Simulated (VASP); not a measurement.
# Si2W (I4/mmm) in VASP: single point with PBE

Aim: the single point of Si2W with PBE.

All numbers are computed with VASP 6.6.1; they aren't measurements. Logs are shortened: lines on timing, memory, paths and dates and some standing lists are left out, and cuts for length are marked.

## 1. The cell of the first run

It takes space group I4/mmm (No. 139, tetragonal). Conventional cell: a = 3.229 Å, b = 3.229 Å, c = 7.867 Å, α = 90.00°, β = 90.00°, γ = 90.00°. Si (site symmetry 4mm) has 9 Si at 2.60 to 3.23 Å and 5 W at 2.63 Å within 3.4 Å. Within 3.5 Å of W (site symmetry 4/mmm) lie 10 Si at 2.63 Å and 4 W at 3.23 Å.

## 2. Single point, PBE

File INCAR:

```
SYSTEM = Si2W
PREC     = Accurate       ! precision mode
ENCUT    = 520            ! plane-wave cutoff, eV
EDIFF    = 1E-6           ! SCF threshold, eV
ISMEAR   = 0              ! smearing method
SIGMA    = 0.1            ! smearing width, eV
LREAL    = .False.        ! projectors in reciprocal space
LASPH    = .True.         ! aspherical terms in the spheres
NELM     = 80             ! most SCF steps
ALGO     = Normal         ! electronic algorithm
ISIF     = 2              ! what is computed and relaxed
LWAVE    = .False.        ! write WAVECAR
LCHARG   = .True.         ! write CHGCAR
GGA      = PE             ! functional
LELF     = .True.         ! ELF
LVHAR    = .True.       
NBANDS   = 18             ! bands
```

File KPOINTS:

```
regular mesh
0
Gamma
  20 20 20
  0 0 0
```

File POSCAR:

```
Si2W
1.0
   -1.6146938470      1.6146938470      3.9332959329
    1.6146938470     -1.6146938470      3.9332959329
    1.6146938470      1.6146938470     -3.9332959329
Si W
2 1
Direct
    0.3345696344      0.3345696344      0.0000000000
    0.6654303656      0.6654303656      0.0000000000
    0.0000000000      0.0000000000      0.0000000000
```

Potentials or basis: VASP PAW PBE potentials, release 64 (Si, W_sv).

Launch:

```console
$ cat potpaw_PBE.64/Si/POTCAR potpaw_PBE.64/W_sv/POTCAR > POTCAR
$ mpirun -np 1 vasp_std > vasp.out
```

OUTCAR:

```text
SYSTEM = Si2W
   PREC = Accurate
   ENCUT = 520
   EDIFF = 1E-6
   ISMEAR = 0
   LREAL = .False.
   LASPH = .True.
   NELM = 80
   ISIF = 2
   GGA = PE

 ion  position               nearest neighbor table
   1  0.335  0.335  0.000-   2 2.60   3 2.63   3 2.63   3 2.63   3 2.63   3 2.63   2 2.64   2 2.64
                             2 2.64   2 2.64
   2  0.665  0.665  0.000-   1 2.60   3 2.63   3 2.63   3 2.63   3 2.63   3 2.63   1 2.64   1 2.64
                             1 2.64   1 2.64
   3  0.000  0.000  0.000-   2 2.63   2 2.63   2 2.63   1 2.63   2 2.63   1 2.63   1 2.63   1 2.63
                             1 2.63   2 2.63

  LATTYP: Found a body centered tetragonal cell.
 ALAT       =     3.2293876940
 C/A-ratio  =     2.4359391350

  Lattice vectors:

 A1 = (  -1.6146938470,   1.6146938470,   3.9332959329)
 A2 = (   1.6146938470,  -1.6146938470,   3.9332959329)
 A3 = (   1.6146938470,   1.6146938470,  -3.9332959329)

Analysis of symmetry for initial positions (statically):
=====================================================================
 Subroutine PRICEL returns:
 Original cell was already a primitive cell.

 Routine SETGRP: Setting up the symmetry group for a
 body centered tetragonal supercell.

 Subroutine GETGRP returns: Found 16 space group operations
 (whereof 16 operations were pure point group operations)
 out of a pool of 16 trial point group operations.

The static configuration has the point symmetry D_4h.

Analysis of symmetry for dynamics (positions and initial velocities):
=====================================================================
 Subroutine PRICEL returns:
 Original cell was already a primitive cell.

 Routine SETGRP: Setting up the symmetry group for a
 body centered tetragonal supercell.

 Subroutine GETGRP returns: Found 16 space group operations
 (whereof 16 operations were pure point group operations)
 out of a pool of 16 trial point group operations.

The dynamic configuration has the point symmetry D_4h.

 Subroutine INISYM returns: Found 16 space group operations
 (whereof 16 operations are pure point group operations),
 and found     1 'primitive' translations

----------------------------------------------------------------------------------------

                                     Primitive cell

  volume of cell :      41.0201

  direct lattice vectors                    reciprocal lattice vectors
    -1.614693847  1.614693847  3.933295933     0.000000000  0.309656224  0.127119853
     1.614693847 -1.614693847  3.933295933     0.309656224  0.000000000  0.127119853
     1.614693847  1.614693847 -3.933295933     0.309656224  0.309656224  0.000000000

  length of vectors
     4.548108325  4.548108325  4.548108325     0.334733378  0.334733378  0.437920032

  position of ions in fractional coordinates (direct lattice)
     0.334569634  0.334569634  0.000000000
     0.665430366  0.665430366  0.000000000
     0.000000000  0.000000000  0.000000000

  ion indices of the primitive-cell ions
   primitive index   ion index
                 1           1
                 2           2
                 3           3

----------------------------------------------------------------------------------------

 KPOINTS: regular mesh

Automatic generation of k-mesh.
 Grid dimensions read from file:
 generate k-points for:   20   20   20

 Generating k-lattice:

  Cartesian coordinates                     Fractional coordinates (reciprocal lattice)
     0.000000000  0.015482811  0.006355993     0.050000000  0.000000000 -0.000000000
     0.015482811  0.000000000  0.006355993     0.000000000  0.050000000 -0.000000000
     0.015482811  0.015482811  0.000000000     0.000000000  0.000000000  0.050000000

  Length of vectors
     0.016736669  0.016736669  0.021896002

  Shift w.r.t. Gamma in fractional coordinates (k-lattice)
     0.000000000  0.000000000  0.000000000

 Subroutine IBZKPT returns following result:
 ===========================================

 Found    641 irreducible k-points:

 Following reciprocal coordinates:
            Coordinates               Weight
  0.000000  0.000000  0.000000      1.000000
  0.050000 -0.000000  0.000000      8.000000
  0.100000  0.000000 -0.000000      8.000000
  0.150000  0.000000  0.000000      8.000000
  0.200000  0.000000 -0.000000      8.000000
  0.250000  0.000000  0.000000      8.000000
[... 16 lines left out ...]
 -0.400000  0.050000  0.000000     16.000000
 -0.350000  0.050000  0.000000     16.000000
 [... further k-points ...]
   k-points           NKPTS =    641   k-points in BZ     NKDIM =    641   number of bands    NBANDS=     18
   number of dos      NEDOS =    301   number of ions     NIONS =      3
   total plane-waves  NPLWV =  46656
   dimension x,y,z NGX =    36 NGY =   36 NGZ =   36
   dimension x,y,z NGXF=    72 NGYF=   72 NGZF=   72
   ions per type =               2   1
   NGX,Y,Z   is equivalent  to a cutoff of  13.16, 13.16, 13.16 a.u.
   NGXF,Y,Z  is equivalent  to a cutoff of  26.32, 26.32, 26.32 a.u.
 SYSTEM =  Si2W
   PREC   = accura    normal or accurate (medium, high low for compatibility)
   ISTART =      0    job   : 0-new  1-cont  2-samecut
   ICHARG =      2    charge: 1-file 2-atom 10-const
   ISPIN  =      1    spin polarized calculation?
   LNONCOLLINEAR =      F non collinear calculations
   LSORBIT =      F    spin-orbit coupling
   LASPH  =      T    aspherical Exc in radial PAW
   ENCUT  =  520.0 eV  38.22 Ry    6.18 a.u.   8.46  8.46  8.46*2*pi/ulx,y,z
   NELM   =     80;   NELMIN=  2; NELMDL= -5     # of ELM steps
   EDIFF  = 0.1E-05   stopping-criterion for ELM
   LREAL  =      F    real-space projection
   EDIFFG = 0.1E-04   stopping-criterion for IOM
   NSW    =      0    number of steps for IOM
   IBRION =     -1    ionic relax: 0-MD 1-quasi-New 2-CG
   NFREE  =      0    steps in history (QN), initial steepest desc. (CG)
   ISIF   =      2    stress and relaxation
   ISYM   =      2    0-nonsym 1-usesym 2-fastsym
   POTIM  = 0.5000    time-step for ionic-motion
   TEBEG  =    0.0;   TEEND  =   0.0 temperature during run
   PSTRESS=    0.0 pullay stress
   NELECT =      22.0000    total number of electrons
   NUPDOWN=      -1.0000    fix difference up-down
   EMIN   =  10.00;   EMAX   =-10.00  energy-range for DOS
   EFERMI =   0.00;   METHOD = LEGACY
   ISMEAR =     0;   SIGMA  =   0.10  broadening in eV -4-tet -1-fermi 0-gaus
   EFERMI_NEDOS =   21; number of points for ismear=-14 and -15
   IALGO  =     38    algorithm
   IMIX   =      4    mixing-type and parameters
     AMIX     =   0.40;   BMIX     =  1.00
     AMIX_MAG =   1.60;   BMIX_MAG =  1.00
  volume/ion in A,a.u.               =      13.67        92.27
  Fermi-wavevector in a.u.,A,eV,Ry     =   1.330097  2.513519 24.070865  1.769159
  Thomas-Fermi vector in A             =   2.459210
   LORBIT       =      0    0 simple, 1 ext, 2 COOP (PROOUT), +10 PAW based schemes
   GGA     = PE    functional components
   LHFCALC =     F    Hartree Fock is set to
   AEXX    =    0.0000 exact exchange contribution
   IVDW    =     0    specifies the selected vdW correction
   LEPSILON=     F    determine dielectric tensor
   LRPA    =     F    only Hartree local field effects (RPA)
 non-spin polarized calculation
 Gauss-broadening in eV      SIGMA  =   0.10
  energy-cutoff  :      520.00
  volume of cell :       41.02
 maximum number of plane-waves:      1142
 NGX is ok and might be reduce to    36

 number of electron      22.0000000 magnetization

 Free energy of the ion-electron system (eV)
  ---------------------------------------------------
  ext. energy  EPLUGINS =         0.00000000
  ---------------------------------------------------
  free energy    TOTEN  =       -24.81546777 eV

  energy without entropy =      -24.81427460  energy(sigma->0) =      -24.81487119

 E-fermi :  11.7408     XC(G=0): -12.4602

 val. band max:       11.7385764369   @ k =  -0.1500  -0.2500   0.1500
 cond. band min:      11.7432000005   @ k =  -0.2000  -0.3000   0.2000
 fundamental gap:      0.0046235636
 Fermi energy:        11.7408141971

 k-point     1 :       0.0000    0.0000    0.0000
  band No.  band energies     occupation
      1     -62.1282      2.00000
      2     -26.3757      2.00000
      3     -26.3615      2.00000
      4     -26.3615      2.00000
      5      -2.2041      2.00000
      6       4.9978      2.00000
[... 10 lines left out ...]
     17      17.3530      0.00000
     18      17.3530      0.00000

 k-point     2 :       0.0500   -0.0000    0.0000
  band No.  band energies     occupation
      1     -62.1280      2.00000
      2     -26.3754      2.00000
      3     -26.3666      2.00000
      4     -26.3610      2.00000
      5      -2.1569      2.00000
      6       5.0005      2.00000
[... 10 lines left out ...]
     17      17.3557      0.00000
     18      17.5390      0.00000

 k-point     3 :       0.1000    0.0000   -0.0000
  band No.  band energies     occupation
      1     -62.1275      2.00000
      2     -26.3814      2.00000
      3     -26.3742      2.00000
      4     -26.3597      2.00000
      5      -2.0160      2.00000
      6       5.0024      2.00000
[... 10 lines left out ...]
     17      17.3906      0.00000
     18      18.0039      0.00000

 k-point     4 :       0.1500    0.0000    0.0000
  band No.  band energies     occupation
      1     -62.1268      2.00000
      2     -26.4042      2.00000
      3     -26.3725      2.00000
      4     -26.3576      2.00000
      5      -1.7840      2.00000
      6       4.9821      2.00000
[... 375 lines left out ...]
      4     -26.3479      2.00000
      5       1.1349      2.00000
      6       2.6366      2.00000
[... 10 lines left out ...]
     17      18.5855      0.00000
     18      19.0199      0.00000

 k-point    23 :      -0.4000    0.0500    0.0000
  band No.  band energies     occupation
      1     -62.1217      2.00000
      2     -26.5459      2.00000
      3     -26.3608      2.00000
      4     -26.3493      2.00000
      5       0.5001      2.00000
      6       3.2869      2.00000
[... 10 lines left out ...]
     17      18.7251      0.00000
     18      19.8013      0.00000

 k-point    24 :      -0.3500    0.0500    0.0000
  band No.  band energies     occupation
      1     -62.1225      2.00000
      2     -26.5236      2.00000
      3     -26.3624      2.00000
      4     -26.3514      2.00000
      5      -0.0899      2.00000
      6       3.9043      2.00000
[... 10 lines left out ...]
     17      18.9066      0.00000
     18      20.1514      0.00000

 [... further k-points ...]

------------------------ aborting loop because EDIFF is reached ----------------------------------------

  FORCE on cell =-STRESS in cart. coord.  units (eV):
  Direction    XX          YY          ZZ          XY          YZ          ZX
  --------------------------------------------------------------------------------------
  -------------------------------------------------------------------------------------
  Total        0.0138373      0.0138373      0.0017014      0.0000000     -0.0000000      0.0000000
  in kB        0.5404619      0.5404619      0.0664539      0.0000000     -0.0000000      0.0000000
  external PRESSURE =       0.3824592 kB  Pullay stress =       0.0000000 kB

 VOLUME and BASIS-vectors are now :
 -----------------------------------------------------------------------------
  energy-cutoff  :      520.00
  volume of cell :       41.02
      direct lattice vectors                 reciprocal lattice vectors
    -1.614693847  1.614693847  3.933295933     0.000000000  0.309656224  0.127119853
     1.614693847 -1.614693847  3.933295933     0.309656224  0.000000000  0.127119853
     1.614693847  1.614693847 -3.933295933     0.309656224  0.309656224  0.000000000

 POSITION                                       TOTAL-FORCE (eV/Angst)
 -----------------------------------------------------------------------------------
      0.00000      0.00000      2.63192         0.000000      0.000000      0.000186
      0.00000      0.00000      5.23467        -0.000000     -0.000000     -0.000186
      0.00000      0.00000      0.00000         0.000000      0.000000      0.000000
 -----------------------------------------------------------------------------------
    total drift:                               -0.000000      0.000000      0.000000

  FREE ENERGIE OF THE ION-ELECTRON SYSTEM (eV)
  ---------------------------------------------------
  free  energy   TOTEN  =       -24.8154677746 eV

  energy  without entropy=      -24.8142746035  energy(sigma->0) =      -24.81487119
```

Run time: 9.5 min. Hardware: 1 thread of AMD EPYC 7R13 (Zen 3), shared host; peak memory 0.53 GiB.

Results:

```
Free energy            : -24.8155 eV
Pressure               : 0.0 GPa
Band gap on the k mesh : zero (bands 11 and 12 overlap by 1.28 eV)
```

Caveat: spin-orbit coupling is left out, which moves the levels of the heavy elements.
